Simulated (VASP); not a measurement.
**TiO2: single point with PBE+U**

TiO2:

```
Ti O
1.0
     2.76943   -2.76951   -0.02067
     2.76943    2.76951   -0.02067
    -2.73186    0.00000    5.03750
Ti O
2 4
Direct
  0.12501 0.87499 0.25000
  0.87499 0.12501 0.75000
  0.34556 0.09558 0.69113
  0.65444 0.90442 0.30887
  0.90442 0.65444 0.80887
  0.09558 0.34556 0.19113
```

This cell differs from its parent crystal: atoms shifted along a free coordinate.

```
Program             : VASP 6.6.1
Task                : single point
Functional          : PBE
Potentials or basis : VASP PAW PBE potentials, release 64 (Ti_sv, O)
Cutoff              : 520 eV
k mesh              : 6 × 6 × 6
Occupations         : gaussian, width 0.05 eV
Spin                : no spin polarisation
Hubbard terms       : Ti d U = 4.0 eV
```

| Property | Result |
| --- | --- |
| Pressure | -13.3 GPa |
| Largest force | 1.500 eV/Å |
| Band gap on the k mesh | 1.93 eV (least direct gap 2.56 eV) |

Forces on the atoms (eV/Å):
```
Ti   0.000  0.000  0.000
Ti   0.000  0.000  0.000
O   -0.012  0.000 -1.500
O    0.012  0.000  1.500
O    0.012  0.000  1.500
O   -0.012  0.000 -1.500
```

Stress tensor (GPa, compression positive):
```
 -9.36   0.00  -0.09
  0.00  -9.35   0.00
 -0.09   0.00 -21.19
```

Levels at points of the mesh, in eV from the valence-band top:
```
           k point  band 20  band 21  band 22  band 23  band 24  band 25  band 26  band 27  band 28  band 29
(0.00, 0.00, 0.00)    -1.04    -0.99    -0.99    -0.67    -0.67     1.93     2.48     2.88     2.88     3.12
(0.50, 0.00, 0.00)    -1.92    -1.89    -1.59    -1.11    -0.94     2.66     2.86     3.04     3.27     3.66
(0.50, 0.50, 0.00)    -2.64    -2.43    -2.43     0.00     0.00     3.05     3.05     3.41     3.41     4.30
(0.00, 0.00, 0.50)    -1.63    -1.55    -1.55    -0.48    -0.48     2.20     2.20     2.87     2.87     3.17
(0.50, 0.00, 0.50)    -1.92    -1.89    -1.59    -1.11    -0.94     2.66     2.86     3.04     3.27     3.66
(0.50, 0.50, 0.50)    -2.64    -2.43    -2.43     0.00     0.00     3.05     3.05     3.41     3.41     4.30
```

Eigenvalues of the final occupation matrices:
```tsv
site	spin	trace	eigenvalues
site 1 d	1	0.75	0.09 0.09 0.12 0.20 0.25
site 1 d	2	0.75	0.09 0.09 0.12 0.20 0.25
site 2 d	1	0.75	0.09 0.09 0.12 0.20 0.25
site 2 d	2	0.75	0.09 0.09 0.12 0.20 0.25
```

Run time: 3.7 min on 1 thread of AMD EPYC 7R13 (shared host), peak memory 0.28 GiB.

Caveat: the cell differs from its parent crystal (atoms shifted along a free coordinate); the stress differs along the axes, from -21 to -9 GPa; forces of over 1 eV/Å act on the atoms, so gaps and moduli don't describe the material at rest. A k mesh can miss the band edges.
